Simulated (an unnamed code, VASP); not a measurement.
**Cr in VASP and in the unnamed code**

The input INCAR:

```
SYSTEM = Cr
ALGO = Normal ; EDIFF = 1E-6
EDIFFG = -0.01 ; ENCUT = 600
GGA = CA ; IBRION = 2
ISIF = 3 ; ISMEAR = -1
LASPH = .True. ; LCHARG = .False.
LREAL = .False. ; LWAVE = .False.
NELM = 60 ; NSW = 80
PREC = Accurate ; SIGMA = 0.1
```

KPOINTS

```
k-points
0
Gamma
  13 13 13
  0 0 0
```

Contents of POSCAR:

```
Cr
1.0
    2.3484326893      0.0000000000      0.0000000000
    0.0000000000      2.3484326893      0.0000000000
    0.0000000000      0.0000000000      2.3484326893
Cr
1
Direct
    0.0000000000      0.0000000000      0.0000000000
```

Input for the unnamed code:

```yaml
crystal:
  lattice:
    - [2.3484326893, 0.0, 0.0]
    - [0.0, 2.3484326893, 0.0]
    - [0.0, 0.0, 2.3484326893]
  atoms:
    - { symbol: Cr, position: [0.0, 0.0, 0.0] }
hamiltonian:
  xc: lda
  pseudopotentials:
    kind: paw
    paw:
      Cr: "pseudopotentials/Cr.paw"
basis:
  ecutwfc: 420
  fft_grid_basis: typed
kpoints:
  mp_grid: { grid: [13, 13, 13], shift: [0, 0, 0] }
magnetization:
  spin_polarized: false
scf:
  occupations: { method: fermi_dirac, width: 0.1 }
relax:
  max_steps: 60
  f_tol: 0.01
  cell: {}
```

Alike in both runs: task relaxation of cell and atoms; functional LDA; k mesh 13 × 13 × 13; occupations fermi-dirac, width 0.1 eV; no spin polarisation.

|  | VASP | unnamed code |
| --- | --- | --- |
| version | VASP 6.6.1 | unnamed code |
| potentials or method | VASP PAW LDA potentials, release 64 (Cr_pv), cutoff 600 eV | plane waves (420 eV) with PAW, scalar-relativistic |
| valence electrons in the cell | 12 | 14 |

|  | VASP | unnamed code | unnamed code less VASP |
| --- | --- | --- | --- |
| relaxed volume (Å³/atom) | 11.90 | 11.89 | -0.014 |
| relaxed cell length with the largest relative difference (Å) | 2.283 | 2.282 | -0.0009 |

LDA's correlation is that of Perdew and Zunger in VASP and of Perdew and Wang (1992) in the unnamed code. VASP's potentials hold 12 valence electrons a cell and the unnamed code's 14, so a difference there can come from the potentials and not from the codes.

How long it took:

|  | VASP | unnamed code |
| --- | --- | --- |
| wall time | not given | 2.8 s |
| run on | 1 core | 2 threads |
| processor | Intel Xeon 8259CL | Intel Xeon Platinum 8375C (Ice Lake) |
| launch command | `mpirun -np 1 vasp_std > vasp.out` | `dft run input.yaml --threads 2 --pin off --max-ram 5120MiB --backend cpu --events-out ev --progress --plain --runs-dir out` |

Each run was timed once on a shared host, so it is rough. The unnamed code's time covers its whole relaxation, of 7 steps. The unnamed code was a development build. These times show the scale of the cost.
